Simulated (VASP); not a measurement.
Here is a VASP 6.6.1 calculation.

Contents of INCAR:

```
PREC = Accurate
ENCUT = 500
EDIFF = 1E-6
ISMEAR = 0
SIGMA = 0.1
LREAL = False
LASPH = True
NELM = 120
ALGO = Normal
ISIF = 2
LWAVE = False
LCHARG = False
GGA = PE
NBANDS = 30
GGA_COMPAT = False
```

File KPOINTS:

```
Automatic mesh
0
Gamma
  6 6 2
```

The input POSCAR:

```
ScAl3As4
1.0
    4.0842641963      0.0000000000      0.0000000000
   -2.0421320981      3.5370765498      0.0000000000
    0.0000000000      0.0000000000     13.6164301310
Sc Al As
1 3 4
Direct
    0.0000000000      0.0000000000      0.2477714293
    0.0000000000      0.0000000000      0.7482942097
    0.3333333333      0.6666666667      0.9894302952
    0.3333333333      0.6666666667      0.5067647749
    0.0000000000      0.0000000000      0.0503247420
    0.0000000000      0.0000000000      0.5655369864
    0.3333333333      0.6666666667      0.3258841315
    0.3333333333      0.6666666667      0.8067914110
```

Potentials or basis: VASP PAW PBE potentials, release 64 (Sc_sv, Al, As).

Launch:

```bash
$ cat potpaw_PBE.64/Sc_sv/POTCAR potpaw_PBE.64/Al/POTCAR potpaw_PBE.64/As/POTCAR > POTCAR
$ mpirun -np 1 vasp_std > vasp.out
```

Task: Predict the band gap on the k mesh.

Result: 1.27 eV (least direct gap 1.62 eV).

Task: Predict the largest force.

Result: 0.070 eV/Å.

Task: Predict the pressure.

Result: 0.7 GPa.

Stress tensor (GPa, compression positive):
```
0.58 0.00 0.00
0.00 0.58 0.00
0.00 0.00 0.80
```

A k mesh can miss the band edges.

Run time: the PBE single point behind this (8 atoms in its input) took 2.3 min on one MPI rank of Intel Xeon 8481C. The host was shared, so the time is rough.
